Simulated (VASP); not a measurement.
**Ga2PtS4: single point with PBE**

The system is Ga2PtS4.

```
Ga Pt S
1.0
     3.60180    0.00000    0.00000
    -1.80090    3.11925    0.00000
     0.00000    0.00000   15.12291
Ga Pt S
2 1 4
Direct
  0.33333 0.66667 0.41832
  0.33333 0.66667 0.58169
  0.00000 0.00000 0.99999
  0.66667 0.33333 0.91973
  0.33333 0.66667 0.08025
  0.00000 0.00000 0.34582
  0.00000 0.00000 0.65419
```

```yaml
Program: VASP 6.6.1
Task: single point
Functional: PBE
Potentials_or_basis: VASP PAW PBE potentials, release 64 (Ga_d, Pt, S)
Cutoff: 520 eV
k_mesh: 12 × 12 × 2
Occupations: gaussian, width 0.02 eV
Spin: no spin polarisation
```

```
Pressure               : -0.1 GPa
Largest force          : 0.040 eV/Å
Band gap on the k mesh : 1.54 eV (least direct gap 1.71 eV)
```

Forces in eV/Å, atoms in the order of the input:
```
Ga   0.000  0.000  0.004
Ga   0.000  0.000 -0.004
Pt   0.000  0.000  0.000
S    0.000  0.000  0.040
S    0.000  0.000 -0.040
S    0.000  0.000 -0.003
S    0.000  0.000  0.002
```

Stress tensor (GPa, compression positive):
```
-0.17  0.00  0.00
 0.00 -0.17  0.00
 0.00  0.00 -0.08
```

Levels at points of the mesh, in eV from the valence-band top:
| k point | band 26 | band 27 | band 28 | band 29 | band 30 | band 31 | band 32 | band 33 | band 34 | band 35 |
| --- | --- | --- | --- | --- | --- | --- | --- | --- | --- | --- |
| (0.00, 0.00, 0.00) | -0.86 | -0.81 | -0.53 | -0.53 | -0.19 | 2.46 | 2.95 | 2.95 | 3.50 | 5.27 |
| (0.50, 0.00, 0.00) | -2.02 | -1.97 | -1.88 | -1.56 | -1.29 | 2.34 | 2.52 | 2.66 | 2.74 | 4.46 |
| (0.00, 0.00, 0.50) | -0.86 | -0.86 | -0.53 | -0.53 | -0.08 | 2.43 | 2.95 | 2.95 | 3.50 | 5.27 |
| (0.50, 0.00, 0.50) | -2.02 | -1.98 | -1.88 | -1.54 | -1.31 | 2.40 | 2.48 | 2.64 | 2.74 | 4.48 |

It took 6.3 min on 1 thread of Intel(R) Xeon(R) Platinum 8259CL CPU @ 2.50GHz (Skylake/Cascade Lake), on a shared host, peak memory 0.42 GiB.

Caveat: spin-orbit coupling is left out, which moves the levels of the heavy elements; this functional lacks dispersion, which binds layers or chains, so the pressure and a relaxed spacing across them are unreliable. A k mesh can miss the band edges.
